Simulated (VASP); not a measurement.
# Ge (P6_3/mmc) in VASP: further runs

Runs on Ge. Level: r2SCAN. Tasks: single point.

Program: VASP 6.6.1. These are calculated values, not measurements. Logs are shortened: lines on timing, memory, paths and dates and some standing lists are left out, and cuts for length are marked.

## 1. The cell of the first run

Symmetry: P6_3/mmc, No. 194, hexagonal system. The conventional cell has a = 3.025 Å, b = 3.025 Å, c = 9.509 Å, α = 90.00°, β = 90.00°, γ = 120.00°. Within 3.9 Å of Ge (site symmetry -3m) lie 12 Ge at 2.95 to 3.03 Å. Within 3.9 Å of Ge (site symmetry -6m2) lie 12 Ge at 2.95 to 3.03 Å.

This isn't the form of Ge at room conditions, which is diamond.

## 2. Single point, r2SCAN (18.85 Å³/atom)

POSCAR

```
Ge
1.0
    3.0254683394      0.0000000000      0.0000000000
   -1.5127341697      2.6201324403      0.0000000000
    0.0000000000      0.0000000000      9.5091912612
Ge
4
Direct
    1.0000000000      0.0000000000      1.0000000000
    1.0000000000      0.0000000000      0.5000000000
    0.3333333333      0.6666666667      0.2500000000
    0.6666666667      0.3333333333      0.7500000000
```

INCAR.step1

```
PREC = Accurate ; ENCUT = 520
ISMEAR = -1 ; SIGMA = 0.1
LREAL = F ; LASPH = T
NELM = 60 ; NBANDS = 36
GGA = PE ; ALGO = Normal
EDIFF = 1E-4 ; LWAVE = T
LCHARG = F
```

INCAR.step2

```
PREC = Accurate ; ENCUT = 520
EDIFF = 1E-7 ; ISMEAR = -1
SIGMA = 0.1 ; LREAL = F
LASPH = T ; NELM = 60
ALGO = Normal ; ISIF = 2
LWAVE = F ; LCHARG = F
METAGGA = R2SCAN ; LMIXTAU = T
NBANDS = 36 ; ISTART = 1
```

KPOINTS

```
regular mesh
0
Gamma
  13 13 4
```

Potentials or basis: VASP PAW PBE potentials, release 64 (Ge_d).

On the command line:

```bash
$ cat potpaw_PBE.64/Ge_d/POTCAR > POTCAR
$ cp INCAR.step1 INCAR
$ mpirun -np 1 vasp_std > vasp.out
$ cp INCAR.step2 INCAR
$ mpirun -np 1 vasp_std > vasp.out
```

OUTCAR:

```text
PREC = Accurate
   ENCUT = 520
   EDIFF = 1E-7
   ISMEAR = -1
   LREAL = F
   LASPH = T
   NELM = 60
   ISIF = 2
   METAGGA = R2SCAN
   ISTART = 1

 ion  position               nearest neighbor table
   1  0.000  0.000  0.000-
   2  0.000  0.000  0.500-
   3  0.333  0.667  0.250-
   4  0.667  0.333  0.750-

  LATTYP: Found a hexagonal cell.
 ALAT       =     3.0254683394
 C/A-ratio  =     3.1430476853

  Lattice vectors:

 A1 = (   3.0254683394,   0.0000000000,   0.0000000000)
 A2 = (  -1.5127341697,   2.6201324403,   0.0000000000)
 A3 = (   0.0000000000,   0.0000000000,   9.5091912612)

Analysis of symmetry for initial positions (statically):
=====================================================================
 Subroutine PRICEL returns:
 Original cell was already a primitive cell.

 Routine SETGRP: Setting up the symmetry group for a
 hexagonal supercell.

 Subroutine GETGRP returns: Found 24 space group operations
 (whereof 12 operations were pure point group operations)
 out of a pool of 24 trial point group operations.

The static configuration has the point symmetry D_3d.
 The point group associated with its full space group is D_6h.

Analysis of symmetry for dynamics (positions and initial velocities):
=====================================================================
 Subroutine PRICEL returns:
 Original cell was already a primitive cell.

 Routine SETGRP: Setting up the symmetry group for a
 hexagonal supercell.

 Subroutine GETGRP returns: Found 24 space group operations
 (whereof 12 operations were pure point group operations)
 out of a pool of 24 trial point group operations.

The dynamic configuration has the point symmetry D_3d.
 The point group associated with its full space group is D_6h.

 Subroutine INISYM returns: Found 24 space group operations
 (whereof 12 operations are pure point group operations),
 and found     1 'primitive' translations

----------------------------------------------------------------------------------------

                                     Primitive cell

  volume of cell :      75.3806
[... 85 lines left out ...]
   ISTART =      1    job   : 0-new  1-cont  2-samecut
   ICHARG =      0    charge: 1-file 2-atom 10-const
   ISPIN  =      1    spin polarized calculation?
   LNONCOLLINEAR =      F non collinear calculations
   LSORBIT =      F    spin-orbit coupling
   LASPH  =      T    aspherical Exc in radial PAW
   ENCUT  =  520.0 eV  38.22 Ry    6.18 a.u.   5.63  5.63 17.68*2*pi/ulx,y,z
   NELM   =     60;   NELMIN=  2; NELMDL=  0     # of ELM steps
   EDIFF  = 0.1E-06   stopping-criterion for ELM
   LREAL  =      F    real-space projection
   EDIFFG = 0.1E-05   stopping-criterion for IOM
   NSW    =      0    number of steps for IOM
   IBRION =     -1    ionic relax: 0-MD 1-quasi-New 2-CG
   NFREE  =      0    steps in history (QN), initial steepest desc. (CG)
   ISIF   =      2    stress and relaxation
   ISYM   =      2    0-nonsym 1-usesym 2-fastsym
   POTIM  = 0.5000    time-step for ionic-motion
   TEBEG  =    0.0;   TEEND  =   0.0 temperature during run
   PSTRESS=    0.0 pullay stress
   NELECT =      56.0000    total number of electrons
   NUPDOWN=      -1.0000    fix difference up-down
   EMIN   =  10.00;   EMAX   =-10.00  energy-range for DOS
   EFERMI =   0.00;   METHOD = LEGACY
   ISMEAR =    -1;   SIGMA  =   0.10  broadening in eV -4-tet -1-fermi 0-gaus
   EFERMI_NEDOS =   21; number of points for ismear=-14 and -15
   IALGO  =     38    algorithm
   IMIX   =      4    mixing-type and parameters
     AMIX     =   0.40;   BMIX     =  1.00
     AMIX_MAG =   1.60;   BMIX_MAG =  1.00
  volume/ion in A,a.u.               =      18.85       127.17
  Fermi-wavevector in a.u.,A,eV,Ry     =   1.482692  2.801882 29.910727  2.198376
  Thomas-Fermi vector in A             =   2.596447
   LORBIT       =      0    0 simple, 1 ext, 2 COOP (PROOUT), +10 PAW based schemes
   METAGGA = R2SCAN    functional components
   LHFCALC =     F    Hartree Fock is set to
   AEXX    =    0.0000 exact exchange contribution
   IVDW    =     0    specifies the selected vdW correction
   LEPSILON=     F    determine dielectric tensor
   LRPA    =     F    only Hartree local field effects (RPA)
 non-spin polarized calculation
  energy-cutoff  :      520.00
  volume of cell :       75.38
 maximum number of plane-waves:      2057
 NGX is ok and might be reduce to    24

 number of electron      56.0000033 magnetization

 Free energy of the ion-electron system (eV)
  ---------------------------------------------------
  ext. energy  EPLUGINS =         0.00000000
  ---------------------------------------------------
  free energy    TOTEN  =       -53.17033516 eV

  energy without entropy =      -53.10836095  energy(sigma->0) =      -53.13934806

 E-fermi :   6.7544     XC(G=0): -12.4749

 val. band max:        6.7284929378   @ k =   0.2308   0.0000   0.0000
 cond. band min:       6.7745952713   @ k =   0.3077   0.0000   0.2500
 fundamental gap:      0.0461023335
 Fermi energy:         6.7543609632

 k-point     1 :       0.0000    0.0000    0.0000
  band No.  band energies     occupation
      1     -18.7964      2.00000
      2     -18.7936      2.00000
      3     -18.7936      2.00000
      4     -18.7923      2.00000
      5     -18.7923      2.00000
      6     -18.7916      2.00000
[... 925 lines left out ...]
     35      15.2229      0.00000
     36      15.5220      0.00000

 [... further k-points ...]

------------------------ aborting loop because EDIFF is reached ----------------------------------------

  FORCE on cell =-STRESS in cart. coord.  units (eV):
  Direction    XX          YY          ZZ          XY          YZ          ZX
  --------------------------------------------------------------------------------------
  -------------------------------------------------------------------------------------
  Total       -0.3055475     -0.3055475      0.7608498      0.0000000      0.0000000      0.0000000
  in kB       -6.4942638     -6.4942638     16.1714907      0.0000000      0.0000000      0.0000000
  external PRESSURE =       1.0609877 kB  Pullay stress =       0.0000000 kB

 VOLUME and BASIS-vectors are now :
 -----------------------------------------------------------------------------
  energy-cutoff  :      520.00
  volume of cell :       75.38
      direct lattice vectors                 reciprocal lattice vectors
     3.025468339  0.000000000  0.000000000     0.330527339  0.190830048  0.000000000
    -1.512734170  2.620132440  0.000000000     0.000000000  0.381660096  0.000000000
     0.000000000  0.000000000  9.509191261     0.000000000  0.000000000  0.105161414

 POSITION                                       TOTAL-FORCE (eV/Angst)
 -----------------------------------------------------------------------------------
      0.00000      0.00000      0.00000        -0.000000      0.000000      0.000000
      0.00000      0.00000      4.75460        -0.000000      0.000000      0.000000
     -0.00000      1.74675      2.37730         0.000000     -0.000000      0.000000
      1.51273      0.87338      7.13189        -0.000000      0.000000     -0.000000
 -----------------------------------------------------------------------------------
    total drift:                               -0.000000      0.000000      0.000000

  FREE ENERGIE OF THE ION-ELECTRON SYSTEM (eV)
  ---------------------------------------------------
  free  energy   TOTEN  =       -53.1703351616 eV

  energy  without entropy=      -53.1083609527  energy(sigma->0) =      -53.13934806
```

OSZICAR.step1:

```text
N       E                     dE             d eps       ncg     rms          rms(c)
DAV:   1     0.464298475379E+03    0.46430E+03   -0.27409E+04  5284   0.448E+03
DAV:   2     0.616100349454E+02   -0.40269E+03   -0.39351E+03  4536   0.783E+02
DAV:   3    -0.126519843716E+02   -0.74262E+02   -0.72884E+02  4964   0.198E+02
DAV:   4    -0.166922736941E+02   -0.40403E+01   -0.39927E+01  5312   0.520E+01
DAV:   5    -0.167752142730E+02   -0.82941E-01   -0.82885E-01  4968   0.828E+00    0.224E+00
DAV:   6    -0.167393873819E+02    0.35827E-01   -0.53211E-02  5836   0.254E+00    0.121E+00
DAV:   7    -0.167230667334E+02    0.16321E-01   -0.26275E-02  5804   0.236E+00    0.120E-01
DAV:   8    -0.167226431238E+02    0.42361E-03   -0.34082E-03  5392   0.242E+00    0.513E-02
DAV:   9    -0.167226620314E+02   -0.18908E-04   -0.94803E-04  4328   0.576E-01
   1 F= -.16722662E+02 E0= -.16690701E+02  d E =-.639211E-01
```

Wall time 4.4 min (1 thread of Intel Xeon 6975P-C (Granite Rapids), shared host); peak memory 0.27 GiB.

Results:

* Free energy: -53.1703 eV
* Pressure: 0.1 GPa
* Band gap on the k mesh: zero (bands 28 and 29 overlap by 9.69 eV)

Stress tensor (GPa, compression positive):
```
-0.65  0.00  0.00
 0.00 -0.65  0.00
 0.00  0.00  1.62
```

Levels at points of the mesh, in eV from the Fermi level:
| k point | band 24 | band 25 | band 26 | band 27 | band 28 | band 29 | band 30 | band 31 | band 32 | band 33 |
| --- | --- | --- | --- | --- | --- | --- | --- | --- | --- | --- |
| (0.00, 0.00, 0.00) | -7.80 | -5.79 | 1.92 | 1.93 | 6.61 | 6.61 | 7.51 | 7.51 | 7.73 | 7.73 |
| (0.00, 0.00, 0.50) | -10.04 | -2.70 | -2.70 | 6.88 | 6.88 | 6.88 | 6.88 | 7.01 | 7.01 | 8.49 |

Caveat: the PAW data sets were made with another functional, which shifts forces and pressure a little.

## 3. Single point, r2SCAN (19.60 Å³/atom)

This run uses another cell than the first one, of 19.60 Å³/atom.

POSCAR

```
Ge
1.0
    3.0652816991      0.0000000000      0.0000000000
   -1.5326408495      2.6546118211      0.0000000000
    0.0000000000      0.0000000000      9.6343265490
Ge
4
Direct
    1.0000000000      0.0000000000      1.0000000000
    1.0000000000      0.0000000000      0.5000000000
    0.3333333333      0.6666666667      0.2500000000
    0.6666666667      0.3333333333      0.7500000000
```

INCAR.step1

```
  ALGO = Normal
  EDIFF = 1E-4
  ENCUT = 520
  GGA = PE
  ISMEAR = -1
  LASPH = T
  LCHARG = F
  LREAL = F
  LWAVE = T
  NBANDS = 36
  NELM = 60
  PREC = Accurate
  SIGMA = 0.1
```

INCAR.step2

```
  ALGO = Normal
  EDIFF = 1E-7
  ENCUT = 520
  ISIF = 2
  ISMEAR = -1
  ISTART = 1
  LASPH = T
  LCHARG = F
  LMIXTAU = T
  LREAL = F
  LWAVE = F
  METAGGA = R2SCAN
  NBANDS = 36
  NELM = 60
  PREC = Accurate
  SIGMA = 0.1
```

KPOINTS

```
k-points
0
Gamma
  13 13 4
```

Potentials or basis: VASP PAW PBE potentials, release 64 (Ge_d).

On the command line:

```bash
$ cat potpaw_PBE.64/Ge_d/POTCAR > POTCAR
$ cp INCAR.step1 INCAR
$ mpirun -np 1 vasp_std > vasp.out
$ cp INCAR.step2 INCAR
$ mpirun -np 1 vasp_std > vasp.out
```

It took 4.5 min on 1 thread of Intel Xeon 6975P-C (Granite Rapids), shared host; peak memory 0.27 GiB.

It converged, with:

```
Free energy            : -53.1503 eV
Pressure               : -2.3 GPa
Band gap on the k mesh : zero (bands 28 and 29 overlap by 9.27 eV)
```

Stress tensor (GPa, compression positive):
```
-3.05  0.00  0.00
 0.00 -3.05  0.00
 0.00  0.00 -0.82
```

Levels at points of the mesh, in eV from the Fermi level:
```csv
k point,band 25,band 26,band 27,band 28,band 29,band 30,band 31,band 32
"(0.00, 0.00, 0.00)",-5.54,1.84,1.85,6.35,6.35,7.22,7.22,7.43
"(0.00, 0.00, 0.50)",-2.63,-2.63,6.62,6.62,6.62,6.62,6.74,6.74
```

Caveat: the PAW data sets were made with another functional, which shifts forces and pressure a little.

## 4. Single point, r2SCAN (20.35 Å³/atom)

This run uses another cell than the first one, of 20.35 Å³/atom.

POSCAR

```
Ge
1.0
    3.1040868527      0.0000000000      0.0000000000
   -1.5520434264      2.6882180700      0.0000000000
    0.0000000000      0.0000000000      9.7562929974
Ge
4
Direct
    1.0000000000      0.0000000000      1.0000000000
    1.0000000000      0.0000000000      0.5000000000
    0.3333333333      0.6666666667      0.2500000000
    0.6666666667      0.3333333333      0.7500000000
```

INCAR.step1

```
PREC = Accurate ; ENCUT = 520
ISMEAR = -1 ; SIGMA = 0.1
LREAL = False ; LASPH = True
NELM = 80 ; NBANDS = 36
GGA = PE ; ALGO = Normal
EDIFF = 1E-4 ; LWAVE = True
LCHARG = False
```

INCAR.step2

```
PREC = Accurate ; ENCUT = 520
EDIFF = 1E-6 ; ISMEAR = -1
SIGMA = 0.1 ; LREAL = False
LASPH = True ; NELM = 80
ALGO = Normal ; ISIF = 2
LWAVE = False ; LCHARG = False
METAGGA = R2SCAN ; LMIXTAU = True
NBANDS = 36 ; ISTART = 1
```

KPOINTS

```
regular mesh
0
Gamma
  13 13 4
```

On the command line:

```bash
$ cat potpaw_PBE.64/Ge_d/POTCAR > POTCAR
$ cp INCAR.step1 INCAR
$ mpirun -np 1 vasp_std > vasp.out
$ cp INCAR.step2 INCAR
$ mpirun -np 1 vasp_std > vasp.out
```

Run time: 4.2 min. Hardware: 1 thread of Intel Xeon 6975P-C (Granite Rapids), shared host; peak memory 0.29 GiB.

The run converged. Its results:

```
Free energy            : -53.0880 eV
Pressure               : -4.3 GPa
Band gap on the k mesh : zero (bands 28 and 29 overlap by 8.88 eV)
```

Stress tensor (GPa, compression positive):
```
-5.00  0.00  0.00
 0.00 -5.00  0.00
 0.00  0.00 -2.87
```

Levels at points of the mesh, in eV from the Fermi level:
```csv
k point,band 24,band 25,band 26,band 27,band 28,band 29,band 30,band 31,band 32,band 33
"(0.00, 0.00, 0.00)",-7.67,-5.30,1.75,1.77,6.11,6.11,6.95,6.95,7.14,7.14
"(0.00, 0.00, 0.50)",-9.63,-2.56,-2.56,6.37,6.37,6.37,6.37,6.48,6.48,7.85
```

Caveat: the cell stands under tension; the PAW data sets were made with another functional, which shifts forces and pressure a little.

## 5. The runs side by side

| cell | gap on the mesh (eV) | pressure (GPa) |
| --- | --- | --- |
| a = 3.025, b = 3.025, c = 9.509 Å, angles 90.0, 90.0, 120.0°, 4 atoms | none | 0.1 |
| a = 3.065, b = 3.065, c = 9.634 Å, angles 90.0, 90.0, 120.0°, 4 atoms | none | -2.3 |
| a = 3.104, b = 3.104, c = 9.756 Å, angles 90.0, 90.0, 120.0°, 4 atoms | none | -4.3 |

Alike in all rows: task single point; level r2SCAN; potentials or basis VASP PAW PBE potentials, release 64 (Ge_d); no spin polarisation; k mesh 13 × 13 × 4; cutoff (eV) 520; smearing fermi-dirac 0.1 eV.

Caveats: the PAW data sets were made with another functional, which shifts forces and pressure a little; the cell stands under tension (at least some runs).

Absolute energies hang on the potentials; compare differences alone.

The gap in the log of VASP goes by the Fermi energy; the results here count the filled bands.